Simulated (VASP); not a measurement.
Crystal: Sn2As2Se.

```
CELL_PARAMETERS angstrom
4.29200 0.00000 0.00000
-2.14600 3.71698 0.00000
0.00000 0.00000 5.19097
ATOMIC_POSITIONS crystal
Sn 0.33333 0.66667 0.50000
Sn 0.66667 0.33333 0.50000
As 0.33333 0.66667 0.00000
As 0.66667 0.33333 0.00000
Se 0.00000 0.00000 0.50000
```

The cell was generated, and may not be a known phase.

- Program: VASP 6.6.1
- Task: relaxation of cell and atoms
- Functional: PBE
- Potentials or basis: VASP PAW PBE potentials, release 64 (Sn_d, As, Se)
- Cutoff: 600 eV
- k mesh: 6 × 6 × 4
- Occupations: gaussian, width 0.1 eV
- Spin: no spin polarisation

At the start: pressure 82.5 GPa; volume 16.56 Å³/atom.

**Question.** How do energy, volume and symmetry change on relaxing?

**Answer.** Over 9 steps the energy falls by 1815.8 meV/atom and the volume is 26.99 Å³/atom (+62.9 %); space group P6/mmm (No. 191, to 0.1 Å) before and after.

Step by step:
```tsv
step	energy change (eV)	largest force (eV/Å)	pressure (GPa)	volume (Å³)
1	0.0000	0.0000	82.53	82.81
2	-4.8809	0.0000	-7.69	229.65
3	-9.0106	0.0000	-1.00	137.50
4	-9.0265	0.0000	-0.30	135.55
5	-9.0331	0.0000	0.69	133.05
6	-9.0320	0.0000	0.22	134.21
7	-9.0756	0.0000	-0.45	136.24
8	-9.0766	0.0000	-0.55	136.58
9	-9.0790	0.0000	0.12	134.93
```

Final structure:
```
Sn As Se
1.0
     5.16583    0.00000    0.00000
    -2.58292    4.47374    0.00000
     0.00000    0.00000    5.83834
Sn As Se
2 2 1
Direct
  0.33333 0.66667 0.50000
  0.66667 0.33333 0.50000
  0.33333 0.66667 0.00000
  0.66667 0.33333 0.00000
  0.00000 0.00000 0.50000
```

Caveat: the volume moved by over 15 % at a fixed basis, so the end points are rough.

Timing: the PBE cell relaxation behind this (5 atoms in its input) took 9.8 min on one MPI rank of Intel Xeon Platinum 8488C (Sapphire Rapids). Launch command: `mpirun -np 1 vasp_std > vasp.out`. The host was shared with other jobs.
